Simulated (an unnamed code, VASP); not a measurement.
# One calculation of LaN, two programs

The input INCAR:

```
SYSTEM = LaN
PREC = Accurate
ENCUT = 520
EDIFF = 1E-6
ISMEAR = 0
SIGMA = 0.01
LREAL = .FALSE.
LASPH = .TRUE.
NELM = 100
ALGO = Normal
ISIF = 2
LWAVE = .FALSE.
LCHARG = .FALSE.
GGA = CA
NBANDS = 24
```

The input KPOINTS:

```
regular mesh
0
G
  6 6 4
  0 0 0
```

The input POSCAR:

```
LaN
1.0
    4.1362225300      0.0000000000      0.0000000000
   -2.0681112700      3.5820737900      0.0000000000
    0.0000000000      0.0000000000      5.9225931000
La N
2 2
Direct
    0.3277929425      0.6637001523      0.9927714149
    0.6611765306      0.3303860452      0.4928805418
    0.3281178294      0.6637326040      0.4057865399
    0.6609743653      0.3302064625      0.9055820490
```

Input for the unnamed code:

```yaml
crystal:
  lattice:
    - [4.13622253, 0.0, 0.0]
    - [-2.06811127, 3.58207379, 0.0]
    - [0.0, 0.0, 5.9225931]
  atoms:
    - { symbol: La, position: [0.3277929425424731, 0.6637001522794772, 0.9927714148750261] }
    - { symbol: La, position: [0.6611765305622819, 0.33038604519980325, 0.49288054182033103] }
    - { symbol: "N", position: [0.32811782939624795, 0.6637326040145411, 0.4057865399010407] }
    - { symbol: "N", position: [0.6609743652886988, 0.3302064624949566, 0.9055820490463147] }
basis:
  ecutwfc: 550.0
kpoints:
  mp_grid:
    grid: [6, 6, 4]
hamiltonian:
  xc: lda
scf:
  occupations:
    method: fixed
output:
  forces: true
```

Alike in both runs: task single point; functional LDA; k mesh 6 × 6 × 4; no spin polarisation.

```csv
,VASP,unnamed code
version,VASP 6.6.1,unnamed code
potentials or method,"VASP PAW LDA potentials, release 64 (La, N), cutoff 520 eV","plane waves, PAW"
occupations,"gaussian, width 0.01 eV",fixed
valence electrons in the cell,32,32
```

The unnamed code gave:

```
rms of the force components (eV/Å) : 0.005
```

Problem. Which values does VASP return?

Solution. rms of the force components (eV/Å): 0.006.

LDA's correlation is that of Perdew and Zunger in VASP and of Perdew and Wang (1992) in the unnamed code. Atom by atom the forces differ by 0.001 eV/Å (rms over components).

Spin-orbit coupling is off throughout.
